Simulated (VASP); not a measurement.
Wanted: the native input for a VASP 6.6.1 run.

* Task: single point
* Functional: PBE
* Potentials or basis: VASP PAW PBE potentials, release 64 (Mn_pv, Hg)
* Cutoff: 520 eV
* k mesh: 10 × 10 × 10
* Occupations: fermi-dirac, width 0.1 eV
* Spin: no spin polarisation
* Dipole correction: no
* Further INCAR settings: ALGO = Normal; EDIFF = 1e-07; NBANDS = 20

The structure of MnHg lies in POSCAR:

```
MnHg
1.0
    3.5030327844      0.0000000000      0.0000000000
    0.0000000000      3.5030327844      0.0000000000
    0.0000000000      0.0000000000      3.5030327844
Mn Hg
1 1
Direct
    0.5000000000      0.5000000000      0.5000000000
    0.0000000000      0.0000000000      0.0000000000
```

These files were run (other wordings do the same):

INCAR

```
PREC = Accurate
ENCUT = 520
EDIFF = 1E-7
ISMEAR = -1
SIGMA = 0.1
LREAL = F
LASPH = T
NELM = 60
ALGO = Normal
ISIF = 2
LWAVE = F
LCHARG = F
GGA = PE
NBANDS = 20
```

KPOINTS

```
regular mesh
0
Gamma
  10 10 10
```

Potentials or basis: VASP PAW PBE potentials, release 64 (Mn_pv, Hg).

Launch:

```console
$ cat potpaw_PBE.64/Mn_pv/POTCAR potpaw_PBE.64/Hg/POTCAR > POTCAR
$ mpirun -np 1 vasp_std > vasp.out
```

Results of the run:

```yaml
Pressure: -18.9 GPa
Band_gap_on_the_k_mesh: zero (an odd number of electrons rules out a gap without spin polarisation)
```

Caveat: the cell stands under tension; spin-orbit coupling is left out, which moves the levels of the heavy elements; the run has no spin polarisation.

Run time: 64 s on 1 thread of Intel Xeon 8259CL, with other jobs on the host, peak memory 0.19 GiB.
